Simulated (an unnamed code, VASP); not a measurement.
**NbIn4P3 in VASP and in the unnamed code**

```xyz
8
Lattice="3.8273 -0.0096 -0.3335 -1.9197 3.3271 -0.0063 -0.7039 -0.3799 14.0146" Properties=species:S:1:pos:R:3 pbc="T T T"
Nb    4.1872   -0.6333   -0.3320
In   -0.8196    3.1462    8.4420
In    0.8234    1.8709    5.2288
In   -0.6140   -1.1657   10.9272
In    2.5377    2.8555    2.7499
P    -0.4658    1.1405   12.5379
P     2.3894    0.5495    1.1392
P    -2.8716    4.1768    6.9989
```

Change from the starting cell: cell x1, atoms moved at random (sigma 0.15 Å) and cell strained at random (1.5 %), then relaxed without symmetry.

Alike in both runs: functional PBE; k mesh 6 × 6 × 2; occupations gaussian, width 0.2 eV; no spin polarisation.

The unnamed code relaxed the structure, and its values are those at the end. VASP's run is a single point on that final structure, the one shown.

|  | VASP | unnamed code |
| --- | --- | --- |
| version | VASP 6.6.1 | unnamed code |
| potentials or method | VASP PAW PBE potentials, release 64 (Nb_sv, In_d, P) | scalar-relativistic, plane waves, PAW |
| plane-wave cutoff (eV) | 520 | 420 |
| valence electrons in the cell | 80 | 80 |

VASP gave:

```
gap on the k mesh at the Fermi level (eV) : none
pressure (GPa)                            : -0.1
rms of the force components (eV/Å)        : 0.006
```

Problem. Estimate the unnamed code's values.

Solution. gap on the k mesh at the Fermi level (eV): none; pressure (GPa): 0.0; rms of the force components (eV/Å): 0.002.

A gap of «none» marks a metal or a gap that the smearing closes.

Run times:

|  | VASP | unnamed code |
| --- | --- | --- |
| wall time | not given | 8.1 min |
| run on | 1 core | 1 thread |
| processor | Intel Xeon 6975P-C (Granite Rapids) | AMD EPYC 9R45 (Zen 5) |
| launch command | `mpirun -np 1 vasp_std > vasp.out` | `dft run input.yaml --threads 1 --pin off --max-ram 2560MiB --backend cpu --events-out ev --progress --plain --runs-dir out` |

Each run was timed once on a host shared with other jobs, which can slow it. The unnamed code's time covers its whole relaxation, of 46 steps. The unnamed code was a development build. These times show the scale of the cost.
